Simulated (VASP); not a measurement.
# CsI (R-3m) in VASP: notebook

Runs on CsI. Level: LDA. Tasks: single point.

All numbers are computed with VASP 6.6.1; they aren't measurements. Logs are shortened: lines on timing, memory, paths and dates and some standing lists are left out, and cuts for length are marked.

### Step 1. The cell of the first run

It takes space group R-3m (No. 166, trigonal). Conventional cell: a = 6.523 Å, b = 6.523 Å, c = 7.752 Å, α = 90.00°, β = 90.00°, γ = 120.00°. Within 5.1 Å of Cs (site symmetry -3m) lie 8 I at 3.88 to 3.98 Å and 6 Cs at 4.57 Å. Within 5.1 Å of I (site symmetry -3m) lie 8 Cs at 3.88 to 3.98 Å and 6 I at 4.57 Å.

### Step 2. Single point, LDA (equal xy, yz and zx shear strains of -2 %)

INCAR

```
SYSTEM = CsI
ALGO = Normal ; EDIFF = 1E-6
ENCUT = 500 ; GGA_COMPAT = .FALSE.
ISIF = 2 ; ISMEAR = -1
LASPH = .TRUE. ; LCHARG = .FALSE.
LREAL = .FALSE. ; LWAVE = .FALSE.
NBANDS = 15 ; NELM = 120
PREC = Accurate ; SIGMA = 0.01
```

KPOINTS

```
k-points
0
G
  7 7 7
  0 0 0
```

POSCAR

```
CsI
1.0
    4.5667000000     -0.0456670000     -0.0456670000
   -0.0456670000      4.5667000000     -0.0456670000
   -0.0456670000     -0.0456670000      4.5667000000
Cs I
1 1
Direct
    0.0000000000      0.0000000000      0.0000000000
    0.5000000000      0.5000000000      0.5000000000
```

Potentials or basis: VASP PAW LDA potentials, release 64 (Cs_sv, I).

Command:

```sh
$ cat potpaw_LDA.64/Cs_sv/POTCAR potpaw_LDA.64/I/POTCAR > POTCAR
$ mpirun -np 1 vasp_std > vasp.out
```

OUTCAR:

```text
SYSTEM = CsI
   EDIFF = 1E-6
   ENCUT = 500
   ISIF = 2
   ISMEAR = -1
   LASPH = .TRUE.
   LREAL = .FALSE.
   NELM = 120
   PREC = Accurate

 ion  position               nearest neighbor table
   1  0.000  0.000  0.000-
   2  0.500  0.500  0.500-

  LATTYP: Found a trigonal (rhomboedric) cell.
 ALAT       =     4.5671566472
 COS(alpha) =    -0.0198960208

  Lattice vectors:

 A1 = (   4.5667000000,  -0.0456670000,  -0.0456670000)
 A2 = (  -0.0456670000,   4.5667000000,  -0.0456670000)
 A3 = (  -0.0456670000,  -0.0456670000,   4.5667000000)

Analysis of symmetry for initial positions (statically):
=====================================================================
 Subroutine PRICEL returns:
 Original cell was already a primitive cell.

 Routine SETGRP: Setting up the symmetry group for a
 trigonal (rhombohedral) supercell.

 Subroutine GETGRP returns: Found 12 space group operations
 (whereof 12 operations were pure point group operations)
 out of a pool of 12 trial point group operations.

The static configuration has the point symmetry D_3d.

Analysis of symmetry for dynamics (positions and initial velocities):
=====================================================================
 Subroutine PRICEL returns:
 Original cell was already a primitive cell.

 Routine SETGRP: Setting up the symmetry group for a
 trigonal (rhombohedral) supercell.

 Subroutine GETGRP returns: Found 12 space group operations
 (whereof 12 operations were pure point group operations)
 out of a pool of 12 trial point group operations.

The dynamic configuration has the point symmetry D_3d.

 Subroutine INISYM returns: Found 12 space group operations
 (whereof 12 operations are pure point group operations),
 and found     1 'primitive' translations

----------------------------------------------------------------------------------------

                                     Primitive cell

  volume of cell :      95.2086

  direct lattice vectors                    reciprocal lattice vectors
     4.566700000 -0.045667000 -0.045667000     0.219020750  0.002212331  0.002212331
    -0.045667000  4.566700000 -0.045667000     0.002212331  0.219020750  0.002212331
    -0.045667000 -0.045667000  4.566700000     0.002212331  0.002212331  0.219020750

  length of vectors
     4.567156647  4.567156647  4.567156647     0.219043096  0.219043096  0.219043096

  position of ions in fractional coordinates (direct lattice)
     0.000000000  0.000000000  0.000000000
     0.500000000  0.500000000  0.500000000

  ion indices of the primitive-cell ions
   primitive index   ion index
                 1           1
                 2           2

----------------------------------------------------------------------------------------

 KPOINTS: k-points

Automatic generation of k-mesh.
 Grid dimensions read from file:
 generate k-points for:    7    7    7

 Generating k-lattice:

  Cartesian coordinates                     Fractional coordinates (reciprocal lattice)
     0.031288679  0.000316047  0.000316047     0.142857143 -0.000000000  0.000000000
     0.000316047  0.031288679  0.000316047    -0.000000000  0.142857143  0.000000000
     0.000316047  0.000316047  0.031288679     0.000000000  0.000000000  0.142857143

  Length of vectors
     0.031291871  0.031291871  0.031291871

  Shift w.r.t. Gamma in fractional coordinates (k-lattice)
     0.000000000  0.000000000  0.000000000

 Subroutine IBZKPT returns following result:
 ===========================================

 Found     44 irreducible k-points:

 Following reciprocal coordinates:
            Coordinates               Weight
  0.000000  0.000000  0.000000      1.000000
  0.142857  0.000000  0.000000      6.000000
  0.285714  0.000000  0.000000      6.000000
  0.428571  0.000000  0.000000      6.000000
  0.142857  0.142857  0.000000      6.000000
  0.285714  0.142857  0.000000     12.000000
[... 16 lines left out ...]
  0.285714  0.285714  0.142857      6.000000
  0.428571  0.285714  0.142857     12.000000
 [... further k-points ...]
   k-points           NKPTS =     44   k-points in BZ     NKDIM =     44   number of bands    NBANDS=     15
   number of dos      NEDOS =    301   number of ions     NIONS =      2
   total plane-waves  NPLWV =  46656
   dimension x,y,z NGX =    36 NGY =   36 NGZ =   36
   dimension x,y,z NGXF=    72 NGYF=   72 NGZF=   72
   ions per type =               1   1
   NGX,Y,Z   is equivalent  to a cutoff of  13.10, 13.10, 13.10 a.u.
   NGXF,Y,Z  is equivalent  to a cutoff of  26.21, 26.21, 26.21 a.u.
 SYSTEM =  CsI
   PREC   = accura    normal or accurate (medium, high low for compatibility)
   ISTART =      0    job   : 0-new  1-cont  2-samecut
   ICHARG =      2    charge: 1-file 2-atom 10-const
   ISPIN  =      1    spin polarized calculation?
   LNONCOLLINEAR =      F non collinear calculations
   LSORBIT =      F    spin-orbit coupling
   LASPH  =      T    aspherical Exc in radial PAW
   ENCUT  =  500.0 eV  36.75 Ry    6.06 a.u.   8.33  8.33  8.33*2*pi/ulx,y,z
   NELM   =    120;   NELMIN=  2; NELMDL= -5     # of ELM steps
   EDIFF  = 0.1E-05   stopping-criterion for ELM
   LREAL  =      F    real-space projection
   EDIFFG = 0.1E-04   stopping-criterion for IOM
   NSW    =      0    number of steps for IOM
   IBRION =     -1    ionic relax: 0-MD 1-quasi-New 2-CG
   NFREE  =      0    steps in history (QN), initial steepest desc. (CG)
   ISIF   =      2    stress and relaxation
   ISYM   =      2    0-nonsym 1-usesym 2-fastsym
   POTIM  = 0.5000    time-step for ionic-motion
   TEBEG  =    0.0;   TEEND  =   0.0 temperature during run
   PSTRESS=    0.0 pullay stress
   NELECT =      16.0000    total number of electrons
   NUPDOWN=      -1.0000    fix difference up-down
   EMIN   =  10.00;   EMAX   =-10.00  energy-range for DOS
   EFERMI =   0.00;   METHOD = LEGACY
   ISMEAR =    -1;   SIGMA  =   0.01  broadening in eV -4-tet -1-fermi 0-gaus
   EFERMI_NEDOS =   21; number of points for ismear=-14 and -15
   IALGO  =     38    algorithm
   IMIX   =      4    mixing-type and parameters
     AMIX     =   0.40;   BMIX     =  1.00
     AMIX_MAG =   1.60;   BMIX_MAG =  1.00
  volume/ion in A,a.u.               =      47.60       321.25
  Fermi-wavevector in a.u.,A,eV,Ry     =   0.903419  1.707215 11.104620  0.816167
  Thomas-Fermi vector in A             =   2.026743
   LORBIT       =      0    0 simple, 1 ext, 2 COOP (PROOUT), +10 PAW based schemes
   GGA     = CA    functional components
   LHFCALC =     F    Hartree Fock is set to
   AEXX    =    0.0000 exact exchange contribution
   IVDW    =     0    specifies the selected vdW correction
   LEPSILON=     F    determine dielectric tensor
   LRPA    =     F    only Hartree local field effects (RPA)
 non-spin polarized calculation
  energy-cutoff  :      500.00
  volume of cell :       95.21
 maximum number of plane-waves:      2463
 NGX is ok and might be reduce to    36
   NGX = 17   NGY = 17   NGZ = 17

 number of electron      16.0000004 magnetization

 Free energy of the ion-electron system (eV)
  ---------------------------------------------------
  ext. energy  EPLUGINS =         0.00000000
  ---------------------------------------------------
  free energy    TOTEN  =        -6.14065952 eV

  energy without entropy =       -6.14065952  energy(sigma->0) =       -6.14065952

 E-fermi :   0.9224     XC(G=0):  -8.0821

 val. band max:        0.6319580711   @ k =  -0.4286   0.4286   0.0000
 cond. band min:       4.1937045447   @ k =   0.0000   0.0000   0.0000
 fundamental gap:      3.5617464736
 Fermi energy:         0.9223940134

 k-point     1 :       0.0000    0.0000    0.0000
  band No.  band energies     occupation
      1     -19.6755      2.00000
      2     -10.0651      2.00000
      3      -6.3876      2.00000
      4      -6.3669      2.00000
      5      -6.3669      2.00000
      6       0.5649      2.00000
      7       0.5649      2.00000
      8       0.5684      2.00000
      9       4.1937      0.00000
     10       4.6218      0.00000
     11       4.6218      0.00000
     12       8.2178      0.00000
     13       8.3785      0.00000
     14       8.3785      0.00000
     15      10.7965      0.00000

 k-point     2 :       0.1429    0.0000    0.0000
  band No.  band energies     occupation
      1     -19.6707      2.00000
      2     -10.0668      2.00000
      3      -6.4084      2.00000
      4      -6.3666      2.00000
      5      -6.3551      2.00000
      6       0.1758      2.00000
      7       0.5298      2.00000
      8       0.5414      2.00000
      9       4.6569      0.00000
     10       4.7448      0.00000
     11       5.0837      0.00000
     12       8.2152      0.00000
     13       8.2680      0.00000
     14       8.4347      0.00000
     15       9.7766      0.00000

 k-point     3 :       0.2857    0.0000    0.0000
  band No.  band energies     occupation
      1     -19.6597      2.00000
      2     -10.0722      2.00000
      3      -6.4748      2.00000
      4      -6.3364      2.00000
      5      -6.3281      2.00000
      6      -0.4894      2.00000
      7       0.4442      2.00000
      8       0.4865      2.00000
      9       5.0935      0.00000
     10       5.6276      0.00000
     11       6.1795      0.00000
     12       8.1537      0.00000
     13       8.2619      0.00000
     14       8.4625      0.00000
     15       8.6711      0.00000

 k-point     4 :       0.4286    0.0000    0.0000
  band No.  band energies     occupation
      1     -19.6509      2.00000
      2     -10.0783      2.00000
      3      -6.5200      2.00000
      4      -6.3106      2.00000
      5      -6.3062      2.00000
      6      -0.9156      2.00000
      7       0.3742      2.00000
      8       0.4403      2.00000
      9       5.5368      0.00000
     10       6.6557      0.00000
     11       7.0559      0.00000
     12       7.4730      0.00000
     13       8.2825      0.00000
     14       8.4830      0.00000
     15       8.9430      0.00000
[... 307 lines left out ...]
 k-point    22 :      -0.1429    0.1429    0.1429
  band No.  band energies     occupation
      1     -19.6613      2.00000
      2     -10.0508      2.00000
      3      -6.4432      2.00000
      4      -6.4303      2.00000
      5      -6.3354      2.00000
      6       0.0386      2.00000
      7       0.3113      2.00000
      8       0.3220      2.00000
      9       5.3480      0.00000
     10       5.3917      0.00000
     11       5.4014      0.00000
     12       7.7068      0.00000
     13       7.7599      0.00000
     14       8.6381      0.00000
     15      10.2053      0.00000

 k-point    23 :       0.2857    0.2857    0.1429
  band No.  band energies     occupation
      1     -19.6404      2.00000
      2      -9.9915      2.00000
      3      -6.5989      2.00000
      4      -6.4869      2.00000
      5      -6.3734      2.00000
      6      -0.3014      2.00000
      7      -0.0590      2.00000
      8       0.2781      2.00000
      9       5.7564      0.00000
     10       6.2463      0.00000
     11       6.8057      0.00000
     12       7.3246      0.00000
     13       7.4302      0.00000
     14       7.9683      0.00000
     15      10.0014      0.00000

 k-point    24 :       0.4286    0.2857    0.1429
  band No.  band energies     occupation
      1     -19.6323      2.00000
      2      -9.9504      2.00000
      3      -6.6644      2.00000
      4      -6.5676      2.00000
      5      -6.3654      2.00000
      6      -0.4602      2.00000
      7      -0.0987      2.00000
      8       0.3483      2.00000
      9       5.5458      0.00000
     10       6.1713      0.00000
     11       6.7184      0.00000
     12       7.2580      0.00000
     13       8.0725      0.00000
     14       8.5892      0.00000
     15       9.9205      0.00000

 [... further k-points ...]

------------------------ aborting loop because EDIFF is reached ----------------------------------------

  FORCE on cell =-STRESS in cart. coord.  units (eV):
  Direction    XX          YY          ZZ          XY          YZ          ZX
  --------------------------------------------------------------------------------------
  -------------------------------------------------------------------------------------
  Total       -0.7965414     -0.7965414     -0.7965414      0.0697023      0.0697023      0.0697023
  in kB      -13.4042543    -13.4042543    -13.4042543      1.1729549      1.1729549      1.1729549
  external PRESSURE =     -13.4042543 kB  Pullay stress =       0.0000000 kB

 VOLUME and BASIS-vectors are now :
 -----------------------------------------------------------------------------
  energy-cutoff  :      500.00
  volume of cell :       95.21
      direct lattice vectors                 reciprocal lattice vectors
     4.566700000 -0.045667000 -0.045667000     0.219020750  0.002212331  0.002212331
    -0.045667000  4.566700000 -0.045667000     0.002212331  0.219020750  0.002212331
    -0.045667000 -0.045667000  4.566700000     0.002212331  0.002212331  0.219020750

 POSITION                                       TOTAL-FORCE (eV/Angst)
 -----------------------------------------------------------------------------------
      0.00000      0.00000      0.00000         0.000000      0.000000      0.000000
      2.23768      2.23768      2.23768        -0.000000     -0.000000      0.000000
 -----------------------------------------------------------------------------------
    total drift:                               -0.000000      0.000000      0.000000

  FREE ENERGIE OF THE ION-ELECTRON SYSTEM (eV)
  ---------------------------------------------------
  free  energy   TOTEN  =        -6.1406595168 eV

  energy  without entropy=       -6.1406595168  energy(sigma->0) =       -6.14065952
```

Wall time 52 s (1 thread of Intel Xeon 8259CL, shared host); peak memory 0.21 GiB.

Results:

```
Free energy            : -6.1407 eV
Pressure               : -1.3 GPa
Band gap on the k mesh : 3.56 eV (least direct gap 3.63 eV)
```

Stress tensor (GPa, compression positive):
```
-1.34  0.12  0.12
 0.12 -1.34  0.12
 0.12  0.12 -1.34
```

Levels at points of the mesh, in eV from the valence-band top:
| k point | band 4 | band 5 | band 6 | band 7 | band 8 | band 9 | band 10 | band 11 | band 12 | band 13 |
| --- | --- | --- | --- | --- | --- | --- | --- | --- | --- | --- |
| (0.00, 0.00, 0.00) | -7.00 | -7.00 | -0.07 | -0.07 | -0.06 | 3.56 | 3.99 | 3.99 | 7.59 | 7.75 |

Caveat: the cell differs from its parent crystal (equal xy, yz and zx shear strains of -2 %); spin-orbit coupling is left out, which moves the levels of the heavy elements; an odd mesh through Γ misses points on the zone boundary, where band edges can lie.

### Step 3. Single point, LDA (equal xy, yz and zx shear strains of -1 %)

INCAR

```
SYSTEM = CsI
PREC     = Accurate       ! precision mode
ENCUT    = 500            ! plane-wave cutoff, eV
EDIFF    = 1E-6           ! SCF threshold, eV
ISMEAR   = -1             ! smearing method
SIGMA    = 0.01           ! smearing width, eV
LREAL    = .FALSE.        ! projectors in reciprocal space
LASPH    = .TRUE.         ! aspherical terms in the spheres
NELM     = 120            ! most SCF steps
ALGO     = Normal         ! electronic algorithm
ISIF     = 2              ! what is computed and relaxed
LWAVE    = .FALSE.        ! write WAVECAR
LCHARG   = .FALSE.        ! write CHGCAR
NBANDS   = 15             ! bands
GGA_COMPAT= .FALSE.
```

KPOINTS

```
regular mesh
0
G
  7 7 7
  0 0 0
```

POSCAR

```
CsI
1.0
    4.5667000000     -0.0228335000     -0.0228335000
   -0.0228335000      4.5667000000     -0.0228335000
   -0.0228335000     -0.0228335000      4.5667000000
Cs I
1 1
Direct
    0.0000000000      0.0000000000      0.0000000000
    0.5000000000      0.5000000000      0.5000000000
```

Potentials or basis: VASP PAW LDA potentials, release 64 (Cs_sv, I).

Command:

```sh
$ cat potpaw_LDA.64/Cs_sv/POTCAR potpaw_LDA.64/I/POTCAR > POTCAR
$ mpirun -np 1 vasp_std > vasp.out
```

It took 58 s on 1 thread of Intel Xeon 8259CL, shared host; peak memory 0.21 GiB.

It converged, with:

| Item | Value |
| --- | --- |
| Free energy | -6.1420 eV |
| Pressure | -1.4 GPa |
| Band gap on the k mesh | 3.56 eV (least direct gap 3.63 eV) |

Stress tensor (GPa, compression positive):
```
-1.36  0.05  0.05
 0.05 -1.36  0.05
 0.05  0.05 -1.36
```

Levels at points of the mesh, in eV from the valence-band top:
```csv
k point,band 5,band 6,band 7,band 8,band 9,band 10,band 11,band 12
"(0.00, 0.00, 0.00)",-7.00,-0.07,-0.07,-0.06,3.56,3.99,3.99,7.64
```

Caveat: the cell differs from its parent crystal (equal xy, yz and zx shear strains of -1 %); spin-orbit coupling is left out, which moves the levels of the heavy elements; an odd mesh through Γ misses points on the zone boundary, where band edges can lie.
